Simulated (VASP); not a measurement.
Input of a VASP 6.6.1 run:

The input INCAR:

```
SYSTEM = Ti4CuS8
PREC = Accurate ; ENCUT = 520
EDIFF = 1E-7 ; ISMEAR = 0
SIGMA = 0.05 ; LREAL = .False.
LASPH = .True. ; NELM = 100
ALGO = Normal ; ISIF = 2
LWAVE = .False. ; LCHARG = .False.
GGA = PE ; IBRION = 2
NSW = 80 ; EDIFFG = -0.03
```

KPOINTS

```
regular mesh
0
Gamma
  3 3 1
  0 0 0
```

POSCAR

```
Ti4CuS8
1.0
    6.8200000000      0.0000000000      0.0000000000
   -3.4100000000      5.9062930000      0.0000000000
    0.0000000000      0.0000000000     14.9000000000
Ti S Cu
4 8 1
Direct
    0.0000000000      0.0000000000      0.1644295000
    0.0000000000      0.5000000000      0.1644295000
    0.5000000000      0.0000000000      0.1644295000
    0.5000000000      0.5000000000      0.1644295000
    0.3333333000      0.1666667000      0.2617450000
    0.1666667000      0.3333333000      0.0671141000
    0.3333333000      0.6666667000      0.2617450000
    0.1666667000      0.8333333000      0.0671141000
    0.8333333000      0.1666667000      0.2617450000
    0.6666667000      0.3333333000      0.0671141000
    0.8333333000      0.6666667000      0.2617450000
    0.6666667000      0.8333333000      0.0671141000
    0.0032824000      0.5205169000      0.3657718000
```

Potentials or basis: VASP PAW PBE potentials, release 64 (Ti_sv, S, Cu).

Run with:

```console
$ cat potpaw_PBE.64/Ti_sv/POTCAR potpaw_PBE.64/S/POTCAR potpaw_PBE.64/Cu/POTCAR > POTCAR
$ mpirun -np 1 vasp_std > vasp.out
```

Task: What does it give for the energy gained by relaxing?

Result: 53.6 meV/atom.

Final structure:
```yaml
crystal:
  lattice:
    - [6.82000, 0.00000, 0.00000]
    - [-3.41000, 5.90629, 0.00000]
    - [0.00000, 0.00000, 14.90000]
  atoms:
    - { symbol: Ti, position: [0.00338, 0.00145, 0.16820] }
    - { symbol: Ti, position: [0.99993, 0.49913, 0.15560] }
    - { symbol: Ti, position: [0.49827, 0.00157, 0.16823] }
    - { symbol: Ti, position: [0.49834, 0.49645, 0.16816] }
    - { symbol: S, position: [0.33363, 0.16858, 0.26459] }
    - { symbol: S, position: [0.16872, 0.33358, 0.06987] }
    - { symbol: S, position: [0.34036, 0.67206, 0.26600] }
    - { symbol: S, position: [0.16847, 0.83841, 0.07024] }
    - { symbol: S, position: [0.83120, 0.16387, 0.26566] }
    - { symbol: S, position: [0.66366, 0.33372, 0.07001] }
    - { symbol: S, position: [0.82973, 0.67257, 0.26624] }
    - { symbol: S, position: [0.66688, 0.83511, 0.07523] }
    - { symbol: Cu, position: [0.00072, 0.50401, 0.33091] }
```

Run time: the PBE relaxation behind this (13 atoms in its input) needed 61 min of wall time on one MPI rank of AMD EPYC 9R45 (Zen 5). The host was shared with other jobs, which can slow a run.
